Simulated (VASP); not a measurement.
# Co (P6_3/mmc) in VASP: notebook

Runs on Co. Level: PBE. Tasks: relaxation of cell and atoms, single point.

All numbers are computed with VASP 6.6.1; they aren't measurements. Logs are shortened: lines on timing, memory, paths and dates and some standing lists are left out, and cuts for length are marked.

## (1) The cell of the first run

The structure is hexagonal, space group P6_3/mmc (No. 194). Conventional cell: a = 2.468 Å, b = 2.468 Å, c = 8.017 Å, α = 90.00°, β = 90.00°, γ = 120.00°. Co (site symmetry -3m) has 12 Co at 2.46 to 2.47 Å within 3.2 Å. Co (site symmetry -6m2) has 12 Co at 2.46 to 2.47 Å within 3.2 Å.

## (2) Relaxation of cell and atoms, PBE, collinear spin, ferromagnetic start, target pressure 3 GPa, at which the enthalpy is minimised

File INCAR:

```
ALGO     = Normal         # electronic algorithm
EDIFF    = 1E-7           # SCF threshold, eV
EDIFFG   = -0.008         # ionic threshold
ENCUT    = 600            # plane-wave cutoff, eV
GGA      = PE             # functional
GGA_COMPAT= False        
IBRION   = 2              # ionic algorithm
ISIF     = 3              # what is computed and relaxed
ISMEAR   = 0              # smearing method
ISPIN    = 2              # spin polarisation
KPAR     = 4            
LASPH    = True           # aspherical terms in the spheres
LCHARG   = False          # write CHGCAR
LMAXMIX  = 4              # l up to which the mixer works
LORBIT   = 11             # projections on sites
LREAL    = False          # projectors in reciprocal space
LWAVE    = False          # write WAVECAR
MAGMOM   = 1.86 1.88 1.86 1.88 # initial moments
NELM     = 200            # most SCF steps
NELMIN   = 4            
NSW      = 70             # ionic steps
PREC     = Accurate       # precision mode
PSTRESS  = 30.0         
SIGMA    = 0.1            # smearing width, eV
```

File KPOINTS:

```
k-points
0
Gamma
  18 18 6
```

File POSCAR:

```
Co
1.0
    2.4682079507      0.0000000000      0.0000000000
   -1.2341039754      2.1375307871      0.0000000000
    0.0000000000      0.0000000000      8.0173504414
Co
4
Direct
    0.0000000000      0.0000000000      0.0000000000
    0.3333333333      0.6666666667      0.2500000000
    0.0000000000      0.0000000000      0.5000000000
    0.6666666667      0.3333333333      0.7500000000
```

Potentials or basis: VASP PAW PBE potentials, release 64 (Co).

Command:

```console
$ cat potpaw_PBE.64/Co/POTCAR > POTCAR
$ mpirun -np 4 vasp_std > vasp.out
```

OUTCAR:

```text
EDIFF = 1E-7
   EDIFFG = -0.008
   ENCUT = 600
   GGA = PE
   IBRION = 2
   ISIF = 3
   ISMEAR = 0
   ISPIN = 2
   LASPH = True
   LORBIT = 11
   LREAL = False
   NELM = 200
   NELMIN = 4
   NSW = 70
   PREC = Accurate
   PSTRESS = 30.0

 ion  position               nearest neighbor table
   1  0.000  0.000  0.000-   2 2.46   4 2.46   2 2.46   4 2.46   4 2.46   2 2.46
   2  0.333  0.667  0.250-   1 2.46   3 2.46   1 2.46   3 2.46   1 2.46   3 2.46
   3  0.000  0.000  0.500-   2 2.46   4 2.46   2 2.46   4 2.46   4 2.46   2 2.46
   4  0.667  0.333  0.750-   1 2.46   3 2.46   1 2.46   3 2.46   1 2.46   3 2.46

  LATTYP: Found a hexagonal cell.
 ALAT       =     2.4682079507
 C/A-ratio  =     3.2482475551

  Lattice vectors:

 A1 = (   2.4682079507,   0.0000000000,   0.0000000000)
 A2 = (  -1.2341039754,   2.1375307871,   0.0000000000)
 A3 = (   0.0000000000,   0.0000000000,   8.0173504414)

Analysis of symmetry for initial positions (statically):
=====================================================================
 Subroutine PRICEL returns:
 Original cell was already a primitive cell.

 Routine SETGRP: Setting up the symmetry group for a
 hexagonal supercell.

 Subroutine GETGRP returns: Found 24 space group operations
 (whereof 12 operations were pure point group operations)
 out of a pool of 24 trial point group operations.

The static configuration has the point symmetry D_3d.
 The point group associated with its full space group is D_6h.

Analysis of symmetry for dynamics (positions and initial velocities):
=====================================================================
 Subroutine PRICEL returns:
 Original cell was already a primitive cell.

 Routine SETGRP: Setting up the symmetry group for a
 hexagonal supercell.

 Subroutine GETGRP returns: Found 24 space group operations
 (whereof 12 operations were pure point group operations)
 out of a pool of 24 trial point group operations.

The dynamic configuration has the point symmetry D_3d.
 The point group associated with its full space group is D_6h.

Analysis of structural, dynamic, and magnetic symmetry:
=====================================================================
 Subroutine PRICEL returns:
 Original cell was already a primitive cell.

 Routine SETGRP: Setting up the symmetry group for a
 hexagonal supercell.

 Subroutine GETGRP returns: Found 24 space group operations
 (whereof 12 operations were pure point group operations)
 out of a pool of 24 trial point group operations.

The overall configuration has the point symmetry D_3d.
[... 119 lines left out ...]
   ISMEAR =     0;   SIGMA  =   0.10  broadening in eV -4-tet -1-fermi 0-gaus
   EFERMI_NEDOS =   21; number of points for ismear=-14 and -15
   IALGO  =     38    algorithm
   IMIX   =      4    mixing-type and parameters
     AMIX     =   0.40;   BMIX     =  1.00
     AMIX_MAG =   1.60;   BMIX_MAG =  1.00
  volume/ion in A,a.u.               =      10.57        71.36
  Fermi-wavevector in a.u.,A,eV,Ry     =   1.551436  2.931790 32.748613  2.406955
  Thomas-Fermi vector in A             =   2.655956
   LORBIT       =     11    0 simple, 1 ext, 2 COOP (PROOUT), +10 PAW based schemes
   GGA     = PE    functional components
   LHFCALC =     F    Hartree Fock is set to
   AEXX    =    0.0000 exact exchange contribution
   IVDW    =     0    specifies the selected vdW correction
   LEPSILON=     F    determine dielectric tensor
   LRPA    =     F    only Hartree local field effects (RPA)
 conjugate gradient relaxation of ions
 spin polarized calculation
 Gauss-broadening in eV      SIGMA  =   0.10
  energy-cutoff  :      600.00
  volume of cell :       42.30
 maximum number of plane-waves:      1438
 NGX is ok and might be reduce to    20

--------------------------------------- Ionic step        1  -------------------------------------------

 number of electron      35.9999983 magnetization       6.4152557

 Free energy of the ion-electron system (eV)
  ---------------------------------------------------
  ext. energy  EPLUGINS =         0.00000000
  ---------------------------------------------------
  free energy    TOTEN  =       -28.11186725 eV

  energy without entropy =      -28.09509053  energy(sigma->0) =      -28.10347889

------------------------ aborting loop because EDIFF is reached ----------------------------------------

  FORCE on cell =-STRESS in cart. coord.  units (eV):
  Direction    XX          YY          ZZ          XY          YZ          ZX
  --------------------------------------------------------------------------------------
  -------------------------------------------------------------------------------------
  Total        1.4779201      1.4779201      1.4304569     -0.0000000      0.0000000      0.0000000
  in kB       55.9804714     55.9804714     54.1826647     -0.0000000      0.0000000      0.0000000
  external PRESSURE =      25.3812025 kB  Pullay stress =      30.0000000 kB
[... 67 lines left out ...]
--------------------------------------- Ionic step        3  -------------------------------------------

 number of electron      35.9999989 magnetization       6.4432954

 Free energy of the ion-electron system (eV)
  ---------------------------------------------------
  ext. energy  EPLUGINS =         0.00000000
  ---------------------------------------------------
  free energy    TOTEN  =       -28.12408727 eV

  energy without entropy =      -28.10717383  energy(sigma->0) =      -28.11563055

 E-fermi :  10.5349     XC(G=0): -13.4919

 val. band max:       10.5333005095   @ k =   0.2778   0.0000   0.3333
 cond. band min:      10.5349462247   @ k =   0.2222   0.1111   0.5000
 fundamental gap:      0.0016457152
 Fermi energy:        10.5348803272

 spin component 1

 k-point     1 :       0.0000    0.0000    0.0000
  band No.  band energies     occupation
      1       1.4670      1.00000
      2       3.7079      1.00000
      3       3.7316      1.00000
      4       5.2791      1.00000
      5       7.4992      1.00000
      6       7.5292      1.00000
[... 685 lines left out ...]
     25      18.1957      0.00000
     26      18.2759      0.00000

 [... further k-points ...]

 spin component 2

 k-point     1 :       0.0000    0.0000    0.0000
  band No.  band energies     occupation
      1       1.4756      1.00000
      2       3.7985      1.00000
      3       3.8021      1.00000
      4       6.1952      1.00000
      5       8.8227      1.00000
      6       8.8865      1.00000
[... 722 lines left out ...]
  energy  without entropy=      -28.1071738255  energy(sigma->0) =      -28.11563055

  enthalpy is  TOTEN    =       -27.3234494415 eV   P V=        0.8006378248

 reached required accuracy - stopping structural energy minimisation

 total charge

# of ion       s       p       d       tot
------------------------------------------
    1        0.496   0.534   7.274   8.304
    2        0.496   0.537   7.267   8.299
    3        0.496   0.534   7.274   8.304
    4        0.496   0.537   7.267   8.299
--------------------------------------------------
tot          1.983   2.141  29.082  33.206

 magnetization (x)

# of ion       s       p       d       tot
------------------------------------------
    1       -0.014  -0.050   1.683   1.618
    2       -0.014  -0.052   1.701   1.635
    3       -0.014  -0.050   1.683   1.618
    4       -0.014  -0.052   1.701   1.635
--------------------------------------------------
tot         -0.056  -0.206   6.768   6.506
```

OSZICAR:

```text
N       E                     dE             d eps       ncg     rms          rms(c)
DAV:   1     0.253272503473E+03    0.25327E+03   -0.17332E+04 15600   0.206E+03
DAV:   2    -0.174714167799E+02   -0.27074E+03   -0.25699E+03 15414   0.362E+02
[... 40 lines left out ...]
DAV:   8    -0.281240887381E+02   -0.97323E-06   -0.15036E-05 15794   0.682E-02    0.115E-02
DAV:   9    -0.281240875054E+02    0.12326E-05   -0.27170E-06 15746   0.225E-02    0.512E-03
DAV:  10    -0.281240876144E+02   -0.10892E-06   -0.83127E-07 15456   0.175E-02    0.368E-03
DAV:  11    -0.281240874166E+02    0.19776E-06   -0.15397E-07  7830   0.794E-03    0.113E-03
DAV:  12    -0.281240872775E+02    0.13914E-06   -0.24086E-08  7806   0.174E-03    0.349E-04
DAV:  13    -0.281240872663E+02    0.11183E-07   -0.53797E-09  7790   0.128E-03
   3 F= -.27323449E+02 E0= -.27314993E+02  d E =-.360131E-02  mag=     6.4433
```

It took 4 min on 4 MPI ranks of Oxide Virtual Turin-like, shared host; peak memory 0.36 GiB.

Results:

```
Free energy                                                : -28.1241 eV
Relaxed volume                                             : 10.69 Å³/atom
Relaxed cell                                               : a = 2.477 Å, b = 2.477 Å, c = 8.045 Å, α = 90.00°, β = 90.00°, γ = 120.00°
Space group after relaxing (to 0.1 Å)                      : P6_3/mmc (No. 194)
Energy change on relaxing (the run minimises the enthalpy) : -3.1 meV/atom
Ionic steps                                                : 3
Pressure after relaxing                                    : 3.0 GPa
Net moment                                                 : 6.44 μB per cell
Site moments                                               : Co +1.62, +1.64 (each value once) μB
Valence electrons inside the program's atomic spheres      : Co 8.30
```

The path:
| step | energy change (eV) | largest force (eV/Å) | pressure (GPa) | volume (Å³) |
| --- | --- | --- | --- | --- |
| 1 | 0.0000 | 0.0000 | 5.54 | 42.30 |
| 2 | -0.0177 | 0.0000 | 0.10 | 43.33 |
| 3 | -0.0122 | 0.0000 | 3.02 | 42.76 |

Final structure:
```cif
data_structure
_symmetry_space_group_name_H-M 'P 1'
_symmetry_Int_Tables_number 1
_cell_length_a 2.4773
_cell_length_b 2.4773
_cell_length_c 8.0450
_cell_angle_alpha 90.000
_cell_angle_beta 90.000
_cell_angle_gamma 120.000
_cell_volume 42.76
loop_
_atom_site_label
_atom_site_type_symbol
_atom_site_fract_x
_atom_site_fract_y
_atom_site_fract_z
_atom_site_occupancy
Co1 Co 0.00000 0.00000 0.00000 1
Co2 Co 0.33333 0.66667 0.25000 1
Co3 Co 0.00000 0.00000 0.50000 1
Co4 Co 0.66667 0.33333 0.75000 1
```

Caveat: the cell is relaxed towards a set pressure, so the run minimises the enthalpy, not the energy.

## (3) Single point, PBE, collinear spin, ferromagnetic start (equal strain along all axes, cell held: -4.0 %)

File INCAR:

```
  ALGO = Fast
  EDIFF = 1E-7
  ENCUT = 520
  GGA = PE
  ISIF = 2
  ISMEAR = 0
  ISPIN = 2
  LASPH = T
  LCHARG = T
  LELF = T
  LMAXMIX = 4
  LORBIT = 11
  LREAL = F
  LVHAR = T
  LWAVE = F
  MAGMOM = 1.88 1.88 1.88 1.88
  NBANDS = 30
  NELM = 150
  PREC = Accurate
  SIGMA = 0.1
```

File KPOINTS:

```
k-points
0
Gamma
  24 24 8
```

File POSCAR:

```
Co
1.0
    2.3919312151      0.0000000000      0.0000000000
   -1.1959656075      2.0714731964      0.0000000000
    0.0000000000      0.0000000000      7.7695847605
Co
4
Direct
    0.0000000000      0.0000000000      0.0000000000
    0.3333333333      0.6666666667      0.2500000000
    0.0000000000      0.0000000000      0.5000000000
    0.6666666667      0.3333333333      0.7500000000
```

Potentials or basis: VASP PAW PBE potentials, release 64 (Co).

Command:

```console
$ cat potpaw_PBE.64/Co/POTCAR > POTCAR
$ mpirun -np 1 vasp_std > vasp.out
```

Run time: 7.4 min. Hardware: 1 thread of Oxide Virtual Turin-like, shared host; peak memory 0.49 GiB.

The run converged. Its results:

- Free energy: -27.6726 eV
- Pressure: 33.6 GPa
- Net moment: 6.14 μB per cell
- Site moments: Co +1.52, +1.54 (each value once) μB
- Valence electrons inside the program's atomic spheres: Co 8.54, 8.53 (each value once)

Stress tensor (GPa, compression positive):
```
33.85  0.00  0.00
 0.00 33.85  0.00
 0.00  0.00 33.06
```

Levels at points of the mesh, in eV from the Fermi level:
Spin up:
| k point | band 18 | band 19 | band 20 | band 21 | band 22 | band 23 | band 24 | band 25 |
| --- | --- | --- | --- | --- | --- | --- | --- | --- |
| (0.00, 0.00, 0.00) | -1.43 | -1.43 | -1.05 | -1.05 | -0.58 | -0.58 | -0.25 | 7.39 |
| (0.50, 0.00, 0.00) | -0.33 | -0.30 | -0.28 | 0.30 | 1.52 | 2.95 | 3.62 | 8.05 |
| (0.00, 0.00, 0.50) | -1.61 | -1.61 | -1.61 | -0.79 | -0.79 | -0.79 | -0.79 | 10.49 |
| (0.50, 0.00, 0.50) | -0.49 | -0.34 | -0.34 | 1.54 | 1.54 | 3.24 | 3.24 | 8.36 |
Spin down:
| k point | band 10 | band 11 | band 12 | band 13 | band 14 | band 15 | band 16 | band 17 | band 18 | band 19 |
| --- | --- | --- | --- | --- | --- | --- | --- | --- | --- | --- |
| (0.00, 0.00, 0.00) | -1.40 | -1.34 | -1.06 | -1.06 | -1.00 | -1.00 | -0.26 | -0.03 | -0.03 | 0.38 |
| (0.50, 0.00, 0.00) | -1.44 | -0.97 | -0.21 | -0.17 | 0.55 | 1.30 | 1.33 | 1.36 | 1.37 | 1.47 |
| (0.00, 0.00, 0.50) | -1.31 | -1.31 | -1.31 | -1.18 | -1.18 | -1.18 | -1.18 | 0.19 | 0.19 | 0.19 |
| (0.50, 0.00, 0.50) | -1.10 | -1.01 | -1.01 | -0.29 | -0.29 | 0.88 | 0.88 | 1.32 | 1.32 | 1.45 |

Caveat: the cell differs from its parent crystal (equal strain along all axes, cell held: -4.0 %); the cell stands under pressure.
